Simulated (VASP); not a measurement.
CuH3: single point with PBE

CuH3:

```xyz
8
Lattice="0.0000 2.7859 2.7859 2.7859 0.0000 2.7859 2.7859 2.7859 0.0000" Properties=species:S:1:pos:R:3 pbc="T T T"
Cu    1.3929    1.3929    1.3929
Cu    4.1788    4.1788    4.1788
H     1.2117    2.7859    2.7859
H     4.3600    2.7859    2.7859
H     2.7859    1.2117    2.7859
H     2.7859    4.3600    2.7859
H     2.7859    2.7859    1.2117
H     2.7859    2.7859    4.3600
```

```
Program                : VASP 6.6.1
Task                   : single point
Functional             : PBE
Potentials or basis    : VASP PAW PBE potentials, release 64 (Cu, H)
Cutoff                 : 600 eV
k mesh                 : 4 × 4 × 4
Occupations            : gaussian, width 0.1 eV
Spin                   : no spin polarisation
Dipole correction      : no
Further INCAR settings : ALGO = Normal; EDIFF = 1e-06; NBANDS = 24
```

```yaml
Pressure: -0.3 GPa
Largest_force: 0.019 eV/Å
Band_gap_on_the_k_mesh: zero (bands 14 and 15 overlap by 0.84 eV)
```

Forces on the atoms (eV/Å):
```
Cu   0.000  0.000  0.000
Cu   0.000  0.000  0.000
H   -0.019  0.000  0.000
H    0.019  0.000  0.000
H    0.000 -0.019  0.000
H    0.000  0.019  0.000
H    0.000  0.000 -0.019
H    0.000  0.000  0.019
```

Levels at points of the mesh, in eV from the Fermi level:
| k point | band 10 | band 11 | band 12 | band 13 | band 14 | band 15 | band 16 | band 17 | band 18 | band 19 |
| --- | --- | --- | --- | --- | --- | --- | --- | --- | --- | --- |
| (0.00, 0.00, 0.00) | -3.36 | -3.36 | 0.59 | 0.59 | 0.59 | 2.89 | 2.89 | 2.89 | 3.32 | 3.32 |
| (0.50, 0.00, 0.00) | -4.21 | -4.10 | -4.01 | -0.72 | -0.72 | 0.42 | 0.42 | 2.73 | 5.18 | 9.21 |
| (0.50, 0.50, 0.00) | -4.12 | -4.12 | -3.69 | -3.38 | -2.87 | -0.25 | 1.22 | 2.69 | 9.87 | 11.91 |

Wall time 15 s on 1 thread of Intel Xeon 8481C, with other jobs on the host, peak memory 0.17 GiB.

Caveat: the k points lie up to 0.49 Å⁻¹ apart, too coarse for converged energies and pressures of a metal.
